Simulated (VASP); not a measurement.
A run of VASP 6.6.1 is set up as follows.

File INCAR:

```
PREC = Accurate
ENCUT = 500
EDIFF = 1E-7
ISMEAR = 0
SIGMA = 0.02
LREAL = False
LASPH = True
NELM = 120
ALGO = Normal
ISIF = 3
LWAVE = False
LCHARG = False
GGA = PE
IBRION = 2
NSW = 100
EDIFFG = -0.005
GGA_COMPAT = False
NELMIN = 4
```

The input KPOINTS:

```
Automatic mesh
0
Gamma
  10 10 10
```

File POSCAR:

```
InP
1.0
    0.0000000000      2.9801820698      2.9801820698
    2.9801820698      0.0000000000      2.9801820698
    2.9801820698      2.9801820698      0.0000000000
In P
1 1
Direct
    0.0000000000      0.0000000000      0.0000000000
    0.7500000000      0.7500000000      0.7500000000
```

Potentials or basis: VASP PAW PBE potentials, release 64 (In_d, P).

Command:

```sh
$ cat potpaw_PBE.64/In_d/POTCAR potpaw_PBE.64/P/POTCAR > POTCAR
$ mpirun -np 1 vasp_std > vasp.out
```

Q: What does it give for the relaxed volume?

A: 26.44 Å³/atom.

Q: Estimate the band gap on the k mesh.

A: 0.44 eV.

Q: Estimate the space group after relaxing (to 0.1 Å).

A: F-43m (No. 216).

Final structure:
```
CELL_PARAMETERS angstrom
0.00000 2.97896 2.97896
2.97896 0.00000 2.97896
2.97896 2.97896 0.00000
ATOMIC_POSITIONS crystal
In 0.00000 0.00000 0.00000
P 0.75000 0.75000 0.75000
```

Caveat: semilocal functionals underestimate gaps, and a narrow one can read as zero; spin-orbit coupling is left out, which moves the levels of the heavy elements. As with any semilocal functional, this PBE gap is likely too small.

Time and hardware: the PBE cell relaxation behind this (2 atoms in its input) took 49 s of wall time on one MPI rank of Intel Xeon 8481C. The host was shared with other jobs, which can slow a run.
